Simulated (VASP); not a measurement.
# TiCo3 (Pm-3m) in VASP: further runs

Runs on TiCo3. Level: PBEsol. Tasks: single point.

Everything below comes from runs of VASP 6.6.1. Logs are shortened: lines on timing, memory, paths and dates and some standing lists are left out, and cuts for length are marked.

### 1 The cell of the first run

The structure is cubic, space group Pm-3m (No. 221). The conventional cell has a = 3.205 Å, b = 3.205 Å, c = 3.205 Å, α = 90.00°, β = 90.00°, γ = 90.00°. Within 3.0 Å of Ti (site symmetry m-3m) lie 12 Co at 2.27 Å. Co (site symmetry 4/mmm) has 4 Ti at 2.27 Å and 8 Co at 2.27 Å within 3.0 Å.

### 2 Single point, PBEsol, collinear spin, ferromagnetic start (8.23 Å³/atom)

Contents of INCAR:

```
PREC = Accurate ; ENCUT = 520
EDIFF = 1E-6 ; ISMEAR = 0
SIGMA = 0.15 ; LREAL = F
LASPH = T ; NELM = 150
ALGO = Normal ; ISIF = 2
LWAVE = F ; LCHARG = F
ISPIN = 2 ; MAGMOM = 0.6 1.32 1.32 1.32
LORBIT = 11 ; NUPDOWN = 4.56
LMAXMIX = 4 ; GGA = PS
NBANDS = 32
```

Contents of KPOINTS:

```
regular mesh
0
Gamma
  12 12 12
```

Contents of POSCAR:

```
TiCo3
1.0
    3.2054594305      0.0000000000      0.0000000000
    0.0000000000      3.2054594305      0.0000000000
    0.0000000000      0.0000000000      3.2054594305
Ti Co
1 3
Direct
    0.0000000000      0.0000000000      0.0000000000
    0.0000000000      0.5000000000      0.5000000000
    0.5000000000      0.0000000000      0.5000000000
    0.5000000000      0.5000000000      0.0000000000
```

Potentials or basis: VASP PAW PBE potentials, release 64 (Ti_sv, Co).

Command:

```sh
$ cat potpaw_PBE.64/Ti_sv/POTCAR potpaw_PBE.64/Co/POTCAR > POTCAR
$ mpirun -np 1 vasp_std > vasp.out
```

OUTCAR:

```text
PREC = Accurate
   ENCUT = 520
   EDIFF = 1E-6
   ISMEAR = 0
   LREAL = F
   LASPH = T
   NELM = 150
   ISIF = 2
   ISPIN = 2
   LORBIT = 11
   NUPDOWN = 4.56
   GGA = PS

 ion  position               nearest neighbor table
   1  0.000  0.000  0.000-   2 2.27   3 2.27   4 2.27   2 2.27   3 2.27   2 2.27   4 2.27   2 2.27
                             3 2.27   4 2.27   3 2.27   4 2.27
   2  0.000  0.500  0.500-   1 2.27   3 2.27   4 2.27   1 2.27   4 2.27   1 2.27   3 2.27   1 2.27
                             3 2.27   4 2.27   4 2.27   3 2.27
   3  0.500  0.000  0.500-   1 2.27   2 2.27   4 2.27   1 2.27   4 2.27   2 2.27   4 2.27   4 2.27
                             1 2.27   2 2.27   1 2.27   2 2.27
   4  0.500  0.500  0.000-   1 2.27   2 2.27   3 2.27   2 2.27   3 2.27   1 2.27   3 2.27   3 2.27
                             1 2.27   2 2.27   2 2.27   1 2.27

  LATTYP: Found a simple cubic cell.
 ALAT       =     3.2054594305

  Lattice vectors:

 A1 = (   3.2054594305,   0.0000000000,   0.0000000000)
 A2 = (   0.0000000000,   3.2054594305,   0.0000000000)
 A3 = (   0.0000000000,   0.0000000000,   3.2054594305)

Analysis of symmetry for initial positions (statically):
=====================================================================
 Subroutine PRICEL returns:
 Original cell was already a primitive cell.

 Routine SETGRP: Setting up the symmetry group for a
 simple cubic supercell.

 Subroutine GETGRP returns: Found 48 space group operations
 (whereof 48 operations were pure point group operations)
 out of a pool of 48 trial point group operations.

The static configuration has the point symmetry O_h .

Analysis of symmetry for dynamics (positions and initial velocities):
=====================================================================
 Subroutine PRICEL returns:
 Original cell was already a primitive cell.

 Routine SETGRP: Setting up the symmetry group for a
 simple cubic supercell.

 Subroutine GETGRP returns: Found 48 space group operations
 (whereof 48 operations were pure point group operations)
 out of a pool of 48 trial point group operations.

The dynamic configuration has the point symmetry O_h .

Analysis of structural, dynamic, and magnetic symmetry:
=====================================================================
 Subroutine PRICEL returns:
 Original cell was already a primitive cell.

 Routine SETGRP: Setting up the symmetry group for a
 simple cubic supercell.

 Subroutine GETGRP returns: Found 48 space group operations
 (whereof 48 operations were pure point group operations)
 out of a pool of 48 trial point group operations.

The overall configuration has the point symmetry O_h .

 Subroutine INISYM returns: Found 48 space group operations
 (whereof 48 operations are pure point group operations),
 and found     1 'primitive' translations

----------------------------------------------------------------------------------------

                                     Primitive cell

  volume of cell :      32.9360

  direct lattice vectors                    reciprocal lattice vectors
     3.205459430  0.000000000  0.000000000     0.311967761  0.000000000  0.000000000
     0.000000000  3.205459430  0.000000000     0.000000000  0.311967761  0.000000000
     0.000000000  0.000000000  3.205459430     0.000000000  0.000000000  0.311967761

  length of vectors
     3.205459430  3.205459430  3.205459430     0.311967761  0.311967761  0.311967761

  position of ions in fractional coordinates (direct lattice)
     0.000000000  0.000000000  0.000000000
     0.000000000  0.500000000  0.500000000
     0.500000000  0.000000000  0.500000000
     0.500000000  0.500000000  0.000000000

  ion indices of the primitive-cell ions
   primitive index   ion index
                 1           1
                 2           2
                 3           3
                 4           4

----------------------------------------------------------------------------------------

 KPOINTS: regular mesh

Automatic generation of k-mesh.
 Grid dimensions read from file:
 generate k-points for:   12   12   12

 Generating k-lattice:

  Cartesian coordinates                     Fractional coordinates (reciprocal lattice)
     0.025997313  0.000000000  0.000000000     0.083333333  0.000000000  0.000000000
     0.000000000  0.025997313  0.000000000     0.000000000  0.083333333  0.000000000
     0.000000000  0.000000000  0.025997313     0.000000000  0.000000000  0.083333333

  Length of vectors
     0.025997313  0.025997313  0.025997313

  Shift w.r.t. Gamma in fractional coordinates (k-lattice)
     0.000000000  0.000000000  0.000000000

 Subroutine IBZKPT returns following result:
 ===========================================

 Found     84 irreducible k-points:

 Following reciprocal coordinates:
            Coordinates               Weight
  0.000000  0.000000  0.000000      1.000000
  0.083333  0.000000  0.000000      6.000000
  0.166667  0.000000  0.000000      6.000000
  0.250000  0.000000  0.000000      6.000000
  0.333333  0.000000  0.000000      6.000000
  0.416667  0.000000  0.000000      6.000000
[... 16 lines left out ...]
  0.333333  0.333333  0.000000     12.000000
  0.416667  0.333333  0.000000     24.000000
 [... further k-points ...]
   k-points           NKPTS =     84   k-points in BZ     NKDIM =     84   number of bands    NBANDS=     32
   number of dos      NEDOS =    301   number of ions     NIONS =      4
   total plane-waves  NPLWV =  13824
   dimension x,y,z NGX =    24 NGY =   24 NGZ =   24
   dimension x,y,z NGXF=    48 NGYF=   48 NGZF=   48
   ions per type =               1   3
   NGX,Y,Z   is equivalent  to a cutoff of  12.45, 12.45, 12.45 a.u.
   NGXF,Y,Z  is equivalent  to a cutoff of  24.89, 24.89, 24.89 a.u.
 SYSTEM =  unknown system
   PREC   = accura    normal or accurate (medium, high low for compatibility)
   ISTART =      0    job   : 0-new  1-cont  2-samecut
   ICHARG =      2    charge: 1-file 2-atom 10-const
   ISPIN  =      2    spin polarized calculation?
   LNONCOLLINEAR =      F non collinear calculations
   LSORBIT =      F    spin-orbit coupling
   LASPH  =      T    aspherical Exc in radial PAW
   ENCUT  =  520.0 eV  38.22 Ry    6.18 a.u.   5.96  5.96  5.96*2*pi/ulx,y,z
   NELM   =    150;   NELMIN=  2; NELMDL= -5     # of ELM steps
   EDIFF  = 0.1E-05   stopping-criterion for ELM
   LREAL  =      F    real-space projection
   EDIFFG = 0.1E-04   stopping-criterion for IOM
   NSW    =      0    number of steps for IOM
   IBRION =     -1    ionic relax: 0-MD 1-quasi-New 2-CG
   NFREE  =      0    steps in history (QN), initial steepest desc. (CG)
   ISIF   =      2    stress and relaxation
   ISYM   =      2    0-nonsym 1-usesym 2-fastsym
   POTIM  = 0.5000    time-step for ionic-motion
   TEBEG  =    0.0;   TEEND  =   0.0 temperature during run
   PSTRESS=    0.0 pullay stress
   NELECT =      39.0000    total number of electrons
   NUPDOWN=       4.5600    fix difference up-down
   EMIN   =  10.00;   EMAX   =-10.00  energy-range for DOS
   EFERMI =   0.00;   METHOD = LEGACY
   ISMEAR =     0;   SIGMA  =   0.15  broadening in eV -4-tet -1-fermi 0-gaus
   EFERMI_NEDOS =   21; number of points for ismear=-14 and -15
   IALGO  =     38    algorithm
   IMIX   =      4    mixing-type and parameters
     AMIX     =   0.40;   BMIX     =  1.00
     AMIX_MAG =   1.60;   BMIX_MAG =  1.00
  volume/ion in A,a.u.               =       8.23        55.57
  Fermi-wavevector in a.u.,A,eV,Ry     =   1.731966  3.272942 40.813491  2.999707
  Thomas-Fermi vector in A             =   2.806232
   LORBIT       =     11    0 simple, 1 ext, 2 COOP (PROOUT), +10 PAW based schemes
   GGA     = PS    functional components
   LHFCALC =     F    Hartree Fock is set to
   AEXX    =    0.0000 exact exchange contribution
   IVDW    =     0    specifies the selected vdW correction
   LEPSILON=     F    determine dielectric tensor
   LRPA    =     F    only Hartree local field effects (RPA)
 spin polarized calculation
 Gauss-broadening in eV      SIGMA  =   0.15
  energy-cutoff  :      520.00
  volume of cell :       32.94
 maximum number of plane-waves:       912
 NGX is ok and might be reduce to    24

 number of electron      38.9999984 magnetization       4.5599993

 Free energy of the ion-electron system (eV)
  ---------------------------------------------------
  ext. energy  EPLUGINS =         0.00000000
  ---------------------------------------------------
  free energy    TOTEN  =       -26.93653094 eV

  energy without entropy =      -26.86772567  energy(sigma->0) =      -26.90212830

 E-fermi :  15.1388     XC(G=0): -15.4255

 val. band max:       17.6698364813   @ k =   0.5000   0.2500   0.1667
 cond. band min:      15.1570452304   @ k =   0.5000   0.4167   0.1667
 fundamental gap:     -2.5127912509
 Fermi energy:        17.6701185343

 spin component 1

 k-point     1 :       0.0000    0.0000    0.0000
  band No.  band energies     occupation
      1     -39.6251      1.00000
      2     -16.1152      1.00000
      3     -16.1152      1.00000
      4     -16.1152      1.00000
      5       5.6956      1.00000
      6       8.4469      1.00000
[... 805 lines left out ...]
     30      30.9950      0.00000
     31      31.9435      0.00000

 [... further k-points ...]

 spin component 2

 k-point     1 :       0.0000    0.0000    0.0000
  band No.  band energies     occupation
      1     -39.2515      1.00000
      2     -15.7427      1.00000
      3     -15.7427      1.00000
      4     -15.7427      1.00000
      5       6.1155      1.00000
      6       9.3289      1.00000
[... 805 lines left out ...]
     30      31.6982      0.00000
     31      32.5730      0.00000

 [... further k-points ...]

 [bands above 31 left out]

------------------------ aborting loop because EDIFF is reached ----------------------------------------

  FORCE on cell =-STRESS in cart. coord.  units (eV):
  Direction    XX          YY          ZZ          XY          YZ          ZX
  --------------------------------------------------------------------------------------
  -------------------------------------------------------------------------------------
  Total       31.0546092     31.0546092     31.0546092     -0.0000000     -0.0000000      0.0000000
  in kB     1510.6567565   1510.6567565   1510.6567565     -0.0000000     -0.0000000      0.0000000
  external PRESSURE =    1510.6567565 kB  Pullay stress =       0.0000000 kB

 VOLUME and BASIS-vectors are now :
 -----------------------------------------------------------------------------
  energy-cutoff  :      520.00
  volume of cell :       32.94
      direct lattice vectors                 reciprocal lattice vectors
     3.205459430  0.000000000  0.000000000     0.311967761  0.000000000  0.000000000
     0.000000000  3.205459430  0.000000000     0.000000000  0.311967761  0.000000000
     0.000000000  0.000000000  3.205459430     0.000000000  0.000000000  0.311967761

 POSITION                                       TOTAL-FORCE (eV/Angst)
 -----------------------------------------------------------------------------------
      0.00000      0.00000      0.00000         0.000000      0.000000      0.000000
      0.00000      1.60273      1.60273         0.000000      0.000000      0.000000
      1.60273      0.00000      1.60273         0.000000      0.000000      0.000000
      1.60273      1.60273      0.00000         0.000000      0.000000      0.000000
 -----------------------------------------------------------------------------------
    total drift:                                0.000000     -0.000000     -0.000000

  FREE ENERGIE OF THE ION-ELECTRON SYSTEM (eV)
  ---------------------------------------------------
  free  energy   TOTEN  =       -26.9365309352 eV

  energy  without entropy=      -26.8677256742  energy(sigma->0) =      -26.90212830

 total charge

# of ion       s       p       d       tot
------------------------------------------
    1        2.372   6.365   2.574  11.311
    2        0.689   0.867   7.607   9.164
    3        0.689   0.867   7.607   9.164
    4        0.689   0.867   7.607   9.164
--------------------------------------------------
tot          4.440   8.967  25.395  38.802

 magnetization (x)

# of ion       s       p       d       tot
------------------------------------------
    1        0.015   0.036   0.369   0.420
    2        0.008   0.106   1.238   1.351
    3        0.008   0.106   1.238   1.351
    4        0.008   0.106   1.238   1.351
--------------------------------------------------
tot          0.039   0.353   4.082   4.474
```

Run time: 4 min. Hardware: 1 thread of Oxide Virtual Turin-like, shared host; peak memory 0.21 GiB.

What came out:

| Quantity | Value |
| --- | --- |
| Free energy | -26.9365 eV |
| Pressure | 151.1 GPa |
| Net moment | 4.56 μB per cell |
| Site moments | Ti +0.42; Co +1.35 μB |
| Valence electrons inside the program's atomic spheres | Ti 11.31; Co 9.16 |

Caveat: the cell stands under pressure; the PAW data sets were made with another functional, which shifts forces and pressure a little; the total moment is fixed, so each spin has its own Fermi level and the state may be an excited one.

### 3 Single point, PBEsol, collinear spin, ferromagnetic start (8.23 Å³/atom)

Contents of INCAR:

```
SYSTEM = TiCo3
PREC = Accurate
ENCUT = 520
EDIFF = 1E-6
ISMEAR = 0
SIGMA = 0.15
LREAL = .FALSE.
LASPH = .TRUE.
NELM = 150
ALGO = Fast
ISIF = 2
LWAVE = .FALSE.
LCHARG = .TRUE.
ISPIN = 2
MAGMOM = 0.2 0.44 0.44 0.44
LORBIT = 11
NUPDOWN = 1.52
LMAXMIX = 4
GGA = PS
LELF = .TRUE.
LVHAR = .TRUE.
NBANDS = 32
```

Contents of KPOINTS:

```
regular mesh
0
G
  12 12 12
  0 0 0
```

POSCAR is that of step 2.

Potentials or basis: VASP PAW PBE potentials, release 64 (Ti_sv, Co).

Command:

```sh
$ cat potpaw_PBE.64/Ti_sv/POTCAR potpaw_PBE.64/Co/POTCAR > POTCAR
$ mpirun -np 1 vasp_std > vasp.out
```

It took 4.6 min on 1 thread of Oxide Virtual Turin-like, shared host; peak memory 0.21 GiB.

It converged, with:

- Free energy: -29.2526 eV
- Pressure: 130.1 GPa
- Net moment: 1.52 μB per cell
- Site moments: Ti -0.05; Co +0.51 μB
- Valence electrons inside the program's atomic spheres: Ti 11.23; Co 9.19

Caveat: the cell stands under pressure; the PAW data sets were made with another functional, which shifts forces and pressure a little; the total moment is fixed, so each spin has its own Fermi level and the state may be an excited one.

### 4 Single point, PBEsol, collinear spin, ferromagnetic start (8.23 Å³/atom)

Contents of INCAR:

```
ALGO = Normal ; EDIFF = 1E-6
ENCUT = 520 ; GGA = PS
ISIF = 2 ; ISMEAR = 0
ISPIN = 2 ; LASPH = True
LCHARG = False ; LMAXMIX = 4
LORBIT = 11 ; LREAL = False
LWAVE = False ; MAGMOM = 0.3 0.66 0.66 0.66
NBANDS = 32 ; NELM = 150
NUPDOWN = 2.28 ; PREC = Accurate
SIGMA = 0.15
```

Contents of KPOINTS:

```
k-points
0
Gamma
  12 12 12
```

POSCAR is that of step 3.

Command:

```sh
$ cat potpaw_PBE.64/Ti_sv/POTCAR potpaw_PBE.64/Co/POTCAR > POTCAR
$ mpirun -np 1 vasp_std > vasp.out
```

It took 3.5 min on 1 thread of Oxide Virtual Turin-like, shared host; peak memory 0.21 GiB.

It converged, with:

```yaml
Free_energy: -29.0565 eV
Pressure: 133.7 GPa
Net_moment: 2.28 μB per cell
Site_moments: Ti -0.10; Co +0.78 μB
Valence_electrons_inside_the_program's_atomic_spheres: Ti 11.24; Co 9.19
```

Caveat: the cell stands under pressure; the PAW data sets were made with another functional, which shifts forces and pressure a little; the total moment is fixed, so each spin has its own Fermi level and the state may be an excited one.

### 5 Summary

```csv
fixed moment (μB),pressure (GPa),moment (μB)
4.56,151.1,4.56
1.52,130.1,1.52
2.28,133.7,2.28
```

Alike in all rows: task single point; level PBEsol; potentials or basis VASP PAW PBE potentials, release 64 (Ti_sv, Co); spin collinear, ferromagnetic start; cell as given; k mesh 12 × 12 × 12; cutoff (eV) 520; smearing gaussian 0.15 eV.

Caveats: the cell stands under pressure; the PAW data sets were made with another functional, which shifts forces and pressure a little; the total moment is fixed, so each spin has its own Fermi level and the state may be an excited one.

Absolute energies hang on the potentials; compare differences alone.
